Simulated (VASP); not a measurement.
**MgCr2Ag2O8: electric field gradients with PBE**

Crystal: MgCr2Ag2O8.

```
Mg Cr Ag O
1.0
     6.52017    0.00000    0.00000
     0.00000    3.18428    4.55297
     0.00000   -3.18428    4.55297
Mg Cr Ag O
1 2 2 8
Direct
  0.00000 0.65842 0.65842
  0.00000 0.36020 0.36020
  0.50000 0.64169 0.64169
  0.73816 0.00359 0.00359
  0.26184 0.00359 0.00359
  0.00000 0.27331 0.68922
  0.50000 0.32640 0.74517
  0.27804 0.74460 0.74460
  0.79693 0.25461 0.25461
  0.72196 0.74460 0.74460
  0.20307 0.25461 0.25461
  0.50000 0.74517 0.32640
  0.00000 0.68922 0.27331
```

```
Program                : VASP 6.6.1
Task                   : electric field gradients
Functional             : PBE
Potentials or basis    : VASP PAW PBE potentials, release 64 (Mg, Cr_pv, Ag, O)
Cutoff                 : 520 eV
k mesh                 : 4 × 5 × 5
Occupations            : fermi-dirac, width 0.02 eV
Spin                   : no spin polarisation
Dipole correction      : no
Further INCAR settings : ALGO = Normal; EDIFF = 1e-08; NBANDS = 60
```

```
Pressure                                : -1.7 GPa
Largest force                           : 0.347 eV/Å
Band gap on the k mesh                  : 1.23 eV (least direct gap 1.26 eV)
Largest electric field gradient by atom : Mg -20.5; Cr +44.0, +23.4; Ag -32.3; O +38.4, -43.1, -53.4, -26.9 (each value once) V/Å²
```

Forces in eV/Å, atoms in the order of the input:
```
Mg   0.000  0.000 -0.058
Cr   0.000  0.000  0.031
Cr   0.000  0.000 -0.142
Ag  -0.003  0.000  0.013
Ag   0.003  0.000  0.013
O    0.000  0.188 -0.199
O    0.000  0.254  0.236
O    0.197  0.000 -0.100
O    0.281  0.000  0.135
O   -0.197  0.000 -0.100
O   -0.281  0.000  0.135
O    0.000 -0.254  0.236
O    0.000 -0.188 -0.199
```

Stress tensor (GPa, compression positive):
```
-1.79  0.00  0.00
 0.00 -1.45  0.00
 0.00  0.00 -1.94
```

Levels at points of the mesh, in eV from the valence-band top:
| k point | band 45 | band 46 | band 47 | band 48 | band 49 | band 50 | band 51 | band 52 |
| --- | --- | --- | --- | --- | --- | --- | --- | --- |
| (0.00, 0.00, 0.00) | -1.06 | -0.62 | -0.62 | -0.26 | 1.23 | 1.82 | 1.83 | 2.00 |
| (0.50, 0.00, 0.00) | -0.71 | -0.69 | -0.60 | -0.59 | 1.46 | 1.72 | 1.84 | 1.89 |

Electric field gradients, principal values (V/Å²):
| atom | least | middle | greatest (by size) |
| --- | --- | --- | --- |
| 1 Mg | 3.497 | 17.022 | -20.519 |
| 2 Cr | -18.363 | -25.644 | 44.007 |
| 3 Cr | -5.517 | -17.861 | 23.379 |
| 4 Ag | 5.822 | 26.466 | -32.288 |
| 5 Ag | 5.822 | 26.466 | -32.288 |
| 6 O | -3.070 | -35.287 | 38.357 |
| 7 O | 4.131 | 39.001 | -43.132 |
| 8 O | 1.950 | 51.469 | -53.419 |
| 9 O | 1.609 | 25.328 | -26.937 |
| 10 O | 1.950 | 51.469 | -53.419 |
| 11 O | 1.609 | 25.328 | -26.937 |
| 12 O | 4.131 | 39.001 | -43.132 |
| 13 O | -3.070 | -35.287 | 38.357 |

Run time: 7.3 min on 1 thread of AMD EPYC 7R13 Processor (Zen 3), with other jobs on the host, peak memory 0.42 GiB.

Caveat: without QUAD_EFG the Cq values of the log hold for a quadrupole moment of 1 mb, not for the nuclei; the run has no spin polarisation. A k mesh can miss the band edges.
